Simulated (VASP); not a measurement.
# Si3GeO8 (Cmmm) in VASP: single point with PBE

Aim: the single point of Si3GeO8 with PBE.

Program: VASP 6.6.1. These are calculated values, not measurements. Logs are shortened: lines on timing, memory, paths and dates and some standing lists are left out, and cuts for length are marked.

## Step 1: The cell of the first run

The structure is orthorhombic, space group Cmmm (No. 65). Conventional cell: a = 6.050 Å, b = 6.101 Å, c = 5.494 Å, α = 90.00°, β = 90.00°, γ = 90.00°. Si (site symmetry mm2) has 6 O at 1.79 to 1.83 Å within 2.4 Å. Si (site symmetry mmm) has 6 O at 1.77 to 1.87 Å within 2.4 Å. Ge (site symmetry mmm) has 6 O at 1.87 to 1.92 Å within 2.5 Å. O (site symmetry m) has 2 Si at 1.77 to 1.83 Å and 1 Ge at 1.87 Å and 1 O at 2.39 Å within 2.4 Å. O (site symmetry m2m) has 2 Si at 1.79 Å and 1 Ge at 1.92 Å and 1 O at 2.25 Å within 2.4 Å. Within 2.4 Å of O (site symmetry m2m) lie 3 Si at 1.79 to 1.87 Å and 1 O at 2.35 Å.

## Step 2: Single point, PBE

The input, POSCAR:

```
Si3GeO8
1.0
    3.0249463893     -3.0505727912      0.0000000000
    3.0249463893      3.0505727912      0.0000000000
    0.0000000000      0.0000000000      5.4941602715
Si Ge O
3 1 8
Direct
    0.0000000000      0.0000000000      0.7457403881
    0.0000000000      0.0000000000      0.2542596119
    0.5000000000      0.5000000000      0.5000000000
    0.5000000000      0.5000000000      0.0000000000
    0.6974869790      0.6974869790      0.7379807222
    0.6974869790      0.6974869790      0.2620192778
    0.8154290691      0.1845709309      0.0000000000
    0.8072614499      0.1927385501      0.5000000000
    0.3025130210      0.3025130210      0.7379807222
    0.3025130210      0.3025130210      0.2620192778
    0.1845709309      0.8154290691      0.0000000000
    0.1927385501      0.8072614499      0.5000000000
```

The input, INCAR.step1:

```
SYSTEM = Si3GeO8
PREC = Accurate ; ENCUT = 520
EDIFF = 1E-6 ; ISMEAR = 0
SIGMA = 0.02 ; LREAL = .False.
LASPH = .True. ; NELM = 120
ALGO = Normal ; ISIF = 2
LWAVE = .False. ; LCHARG = .True.
GGA = PE ; NBANDS = 49
GGA_COMPAT = .False. ; NEDOS = 2001
LORBIT = 11
```

The input, KPOINTS.step1:

```
regular mesh
0
Gamma
  6 6 4
  0 0 0
```

The input, INCAR.step2:

```
SYSTEM = Si3GeO8
PREC = Accurate ; ENCUT = 520
EDIFF = 1E-6 ; ISMEAR = -5
SIGMA = 0.02 ; LREAL = .False.
LASPH = .True. ; NELM = 120
ALGO = Normal ; ISIF = 2
LWAVE = .False. ; LCHARG = .False.
GGA = PE ; LORBIT = 10
NBANDS = 49 ; NEDOS = 2001
ICHARG = 11 ; GGA_COMPAT = .False.
```

The input, KPOINTS.step2:

```
regular mesh
0
Gamma
  9 9 6
  0 0 0
```

Potentials or basis: VASP PAW PBE potentials, release 64 (Si, Ge_d, O).

Command:

```
$ cat potpaw_PBE.64/Si/POTCAR potpaw_PBE.64/Ge_d/POTCAR potpaw_PBE.64/O/POTCAR > POTCAR
$ cp INCAR.step1 INCAR
$ cp KPOINTS.step1 KPOINTS
$ mpirun -np 1 vasp_std > vasp.out
$ cp INCAR.step2 INCAR
$ cp KPOINTS.step2 KPOINTS
$ mpirun -np 1 vasp_std > vasp.out
```

OUTCAR:

```text
SYSTEM = Si3GeO8
   PREC = Accurate
   ENCUT = 520
   EDIFF = 1E-6
   ISMEAR = -5
   LREAL = .False.
   LASPH = .True.
   NELM = 120
   ISIF = 2
   GGA = PE
   LORBIT = 10
   ICHARG = 11

 ion  position               nearest neighbor table
   1  0.000  0.000  0.746-   8 1.79  12 1.79  11 1.79   7 1.79   5 1.83   9 1.83   2 2.70   2 2.79

   2  0.000  0.000  0.254-   8 1.79  12 1.79  11 1.79   7 1.79   6 1.83  10 1.83   1 2.70   1 2.79

   3  0.500  0.500  0.500-   5 1.77   6 1.77   9 1.77  10 1.77   8 1.87  12 1.87   4 2.75   4 2.75

   4  0.500  0.500  0.000-   5 1.87   6 1.87   9 1.87  10 1.87   7 1.92  11 1.92   3 2.75   3 2.75

   5  0.697  0.697  0.738-   3 1.77   1 1.83   4 1.87
   6  0.697  0.697  0.262-   3 1.77   2 1.83   4 1.87
   7  0.815  0.185  0.000-   1 1.79   2 1.79   4 1.92
   8  0.807  0.193  0.500-   1 1.79   2 1.79   3 1.87
   9  0.303  0.303  0.738-   3 1.77   1 1.83   4 1.87
  10  0.303  0.303  0.262-   3 1.77   2 1.83   4 1.87
  11  0.185  0.815  0.000-   1 1.79   2 1.79   4 1.92
  12  0.193  0.807  0.500-   1 1.79   2 1.79   3 1.87

  LATTYP: Found a base centered orthorhombic cell.
 ALAT       =     6.0498927786
 B/A-ratio  =     1.0084716880
 C/A-ratio  =     0.9081417593

  Lattice vectors:

 A1 = (   3.0249463893,  -3.0505727912,   0.0000000000)
 A2 = (   3.0249463893,   3.0505727912,   0.0000000000)
 A3 = (   0.0000000000,   0.0000000000,   5.4941602715)

Analysis of symmetry for initial positions (statically):
=====================================================================
 Subroutine PRICEL returns:
 Original cell was already a primitive cell.

 Routine SETGRP: Setting up the symmetry group for a
 base centered orthorhombic supercell.

 Subroutine GETGRP returns: Found  8 space group operations
 (whereof  8 operations were pure point group operations)
 out of a pool of  8 trial point group operations.

The static configuration has the point symmetry D_2h.

Analysis of symmetry for dynamics (positions and initial velocities):
=====================================================================
 Subroutine PRICEL returns:
 Original cell was already a primitive cell.

 Routine SETGRP: Setting up the symmetry group for a
 base centered orthorhombic supercell.

 Subroutine GETGRP returns: Found  8 space group operations
 (whereof  8 operations were pure point group operations)
 out of a pool of  8 trial point group operations.

The dynamic configuration has the point symmetry D_2h.

 Subroutine INISYM returns: Found  8 space group operations
 (whereof  8 operations are pure point group operations),
 and found     1 'primitive' translations

----------------------------------------------------------------------------------------

                                     Primitive cell

  volume of cell :     101.3982

  direct lattice vectors                    reciprocal lattice vectors
     3.024946389 -3.050572791  0.000000000     0.165292186 -0.163903645  0.000000000
     3.024946389  3.050572791  0.000000000     0.165292186  0.163903645  0.000000000
     0.000000000  0.000000000  5.494160272     0.000000000  0.000000000  0.182011436

  length of vectors
     4.296079028  4.296079028  5.494160272     0.232778675  0.232778675  0.182011436

  position of ions in fractional coordinates (direct lattice)
     0.000000000  0.000000000  0.745740388
     0.000000000  0.000000000  0.254259612
     0.500000000  0.500000000  0.500000000
     0.500000000  0.500000000  0.000000000
     0.697486979  0.697486979  0.737980722
     0.697486979  0.697486979  0.262019278
     0.815429069  0.184570931  0.000000000
     0.807261450  0.192738550  0.500000000
     0.302513021  0.302513021  0.737980722
     0.302513021  0.302513021  0.262019278
     0.184570931  0.815429069  0.000000000
     0.192738550  0.807261450  0.500000000

  ion indices of the primitive-cell ions
   primitive index   ion index
                 1           1
                 2           2
                 3           3
                 4           4
                 5           5
                 6           6
                 7           7
[... 20 lines left out ...]

  Length of vectors
     0.025864297  0.025864297  0.030335239

  Shift w.r.t. Gamma in fractional coordinates (k-lattice)
     0.000000000  0.000000000  0.000000000

 TETIRR: Found    729 inequivalent tetrahedra from     2916

 Subroutine IBZKPT returns following result:
 ===========================================

 Found    100 irreducible k-points:

 Following reciprocal coordinates:
            Coordinates               Weight
  0.000000  0.000000  0.000000      1.000000
  0.111111  0.000000  0.000000      4.000000
  0.222222  0.000000  0.000000      4.000000
  0.333333  0.000000  0.000000      4.000000
  0.444444  0.000000  0.000000      4.000000
  0.111111  0.111111  0.000000      2.000000
[... 16 lines left out ...]
 -0.333333  0.333333  0.000000      2.000000
  0.444444  0.444444  0.000000      2.000000
 [... further k-points ...]
   k-points           NKPTS =    100   k-points in BZ     NKDIM =    100   number of bands    NBANDS=     49
   number of dos      NEDOS =   2001   number of ions     NIONS =     12
   total plane-waves  NPLWV =  43008
   dimension x,y,z NGX =    32 NGY =   32 NGZ =   42
   dimension x,y,z NGXF=    64 NGYF=   64 NGZF=   84
   ions per type =               3   1   8
   NGX,Y,Z   is equivalent  to a cutoff of  12.38, 12.38, 12.71 a.u.
   NGXF,Y,Z  is equivalent  to a cutoff of  24.77, 24.77, 25.42 a.u.
 SYSTEM =  Si3GeO8
   PREC   = accura    normal or accurate (medium, high low for compatibility)
   ISTART =      0    job   : 0-new  1-cont  2-samecut
   ICHARG =     11    charge: 1-file 2-atom 10-const
   ISPIN  =      1    spin polarized calculation?
   LNONCOLLINEAR =      F non collinear calculations
   LSORBIT =      F    spin-orbit coupling
   LASPH  =      T    aspherical Exc in radial PAW
   ENCUT  =  520.0 eV  38.22 Ry    6.18 a.u.   7.99  7.99 10.22*2*pi/ulx,y,z
   NELM   =    120;   NELMIN=  2; NELMDL=  0     # of ELM steps
   EDIFF  = 0.1E-05   stopping-criterion for ELM
   LREAL  =      F    real-space projection
   EDIFFG = 0.1E-04   stopping-criterion for IOM
   NSW    =      0    number of steps for IOM
   IBRION =     -1    ionic relax: 0-MD 1-quasi-New 2-CG
   NFREE  =      0    steps in history (QN), initial steepest desc. (CG)
   ISIF   =      2    stress and relaxation
   ISYM   =      2    0-nonsym 1-usesym 2-fastsym
   POTIM  = 0.5000    time-step for ionic-motion
   TEBEG  =    0.0;   TEEND  =   0.0 temperature during run
   PSTRESS=    0.0 pullay stress
   NELECT =      74.0000    total number of electrons
   NUPDOWN=      -1.0000    fix difference up-down
   EMIN   =  10.00;   EMAX   =-10.00  energy-range for DOS
   EFERMI =   0.00;   METHOD = LEGACY
   ISMEAR =    -5;   SIGMA  =   0.02  broadening in eV -4-tet -1-fermi 0-gaus
   EFERMI_NEDOS =   21; number of points for ismear=-14 and -15
   IALGO  =     38    algorithm
   IMIX   =      4    mixing-type and parameters
     AMIX     =   0.40;   BMIX     =  1.00
     AMIX_MAG =   1.60;   BMIX_MAG =  1.00
  volume/ion in A,a.u.               =       8.45        57.02
  Fermi-wavevector in a.u.,A,eV,Ry     =   1.473925  2.785314 29.558028  2.172454
  Thomas-Fermi vector in A             =   2.588758
   LORBIT       =     10    0 simple, 1 ext, 2 COOP (PROOUT), +10 PAW based schemes
   GGA     = PE    functional components
   LHFCALC =     F    Hartree Fock is set to
   AEXX    =    0.0000 exact exchange contribution
   IVDW    =     0    specifies the selected vdW correction
   LEPSILON=     F    determine dielectric tensor
   LRPA    =     F    only Hartree local field effects (RPA)
 non-spin polarized calculation
 Fermi weights with tetrahedron method with Bloechl corrections
  energy-cutoff  :      520.00
  volume of cell :      101.40
 maximum number of plane-waves:      2758

 number of electron      74.0000016 magnetization

 Free energy of the ion-electron system (eV)
  ---------------------------------------------------
  ext. energy  EPLUGINS =         0.00000000
  ---------------------------------------------------
  free energy    TOTEN  =       -88.50158256 eV

  energy without entropy =      -88.50158256  energy(sigma->0) =      -88.50158256

 E-fermi :   7.1259     XC(G=0): -12.0545

 val. band max:        7.1063484413   @ k =   0.0000   0.0000   0.0000
 cond. band min:      10.6682702051   @ k =   0.0000   0.0000   0.0000
 fundamental gap:      3.5619217638
 Fermi energy:         7.1259333017

 k-point     1 :       0.0000    0.0000    0.0000
  band No.  band energies     occupation
      1     -17.4706      2.00000
      2     -17.4589      2.00000
      3     -17.2155      2.00000
      4     -17.1901      2.00000
      5     -17.1796      2.00000
      6     -14.7327      2.00000
[... 1237 lines left out ...]
     48      18.9911      0.00000
     49      19.5704      0.00000

 [... further k-points ...]
[... 5 lines left out ...]
  --------------------------------------------------------------------------------------
  -------------------------------------------------------------------------------------
  Total       -0.0578354     -0.0165987      0.2926634     -0.0000000      0.0000000      0.0000000
  in kB       -0.9138473     -0.2622737      4.6243277     -0.0000000      0.0000000      0.0000000
  external PRESSURE =       1.1494022 kB  Pullay stress =       0.0000000 kB

 VOLUME and BASIS-vectors are now :
 -----------------------------------------------------------------------------
  energy-cutoff  :      520.00
  volume of cell :      101.40
      direct lattice vectors                 reciprocal lattice vectors
     3.024946389 -3.050572791  0.000000000     0.165292186 -0.163903645  0.000000000
     3.024946389  3.050572791  0.000000000     0.165292186  0.163903645  0.000000000
     0.000000000  0.000000000  5.494160272     0.000000000  0.000000000  0.182011436

 POSITION                                       TOTAL-FORCE (eV/Angst)
 -----------------------------------------------------------------------------------
      0.00000      0.00000      4.09722         0.000000      0.000000      0.009207
      0.00000      0.00000      1.39694         0.000000      0.000000     -0.009207
      3.02495      0.00000      2.74708         0.000000     -0.000000      0.000000
      3.02495      0.00000      0.00000        -0.000000      0.000000      0.000000
      4.21972      0.00000      4.05458         0.019267      0.000000      0.008602
      4.21972      0.00000      1.43958         0.019267      0.000000     -0.008602
      3.02495     -1.92448      0.00000         0.000000      0.002926      0.000000
      3.02495     -1.87465      2.74708         0.000000      0.021602      0.000000
      1.83017      0.00000      4.05458        -0.019267      0.000000      0.008602
      1.83017      0.00000      1.43958        -0.019267      0.000000     -0.008602
      3.02495      1.92448      0.00000         0.000000     -0.002926      0.000000
      3.02495      1.87465      2.74708         0.000000     -0.021602      0.000000
 -----------------------------------------------------------------------------------
    total drift:                               -0.000000      0.000000      0.000000

  FREE ENERGIE OF THE ION-ELECTRON SYSTEM (eV)
  ---------------------------------------------------
  free  energy   TOTEN  =       -88.5015825605 eV

  energy  without entropy=      -88.5015825605  energy(sigma->0) =      -88.50158256

 total charge

# of ion       s       p       d       tot
------------------------------------------
    1        0.580   0.827   0.000   1.407
    2        0.580   0.827   0.000   1.407
    3        0.582   0.833   0.000   1.415
    4        0.905   1.165  10.467  12.537
    5        1.552   3.630   0.000   5.182
    6        1.552   3.630   0.000   5.182
    7        1.552   3.622   0.000   5.174
    8        1.548   3.640   0.000   5.187
    9        1.552   3.630   0.000   5.182
   10        1.552   3.630   0.000   5.182
   11        1.552   3.622   0.000   5.174
   12        1.548   3.640   0.000   5.187
--------------------------------------------------
tot         15.053  32.697  10.467  58.216
```

Run time: 12 min. Hardware: 1 thread of Oxide Virtual Turin-like, shared host; peak memory 0.43 GiB.

What came out:

- Valence electrons inside the program's atomic spheres: Si 1.41, 1.42 (each value once); Ge 12.54; O 5.18, 5.17, 5.19 (each value once)

Levels at points of the mesh, in eV from the valence-band top:
```tsv
k point	band 34	band 35	band 36	band 37	band 38	band 39	band 40	band 41
(0.00, 0.00, 0.00)	-2.35	-0.85	-0.84	0.00	3.56	5.86	7.71	7.72
(0.00, 0.00, 0.50)	-1.25	-1.06	-0.88	-0.53	5.00	6.54	8.50	9.23
```
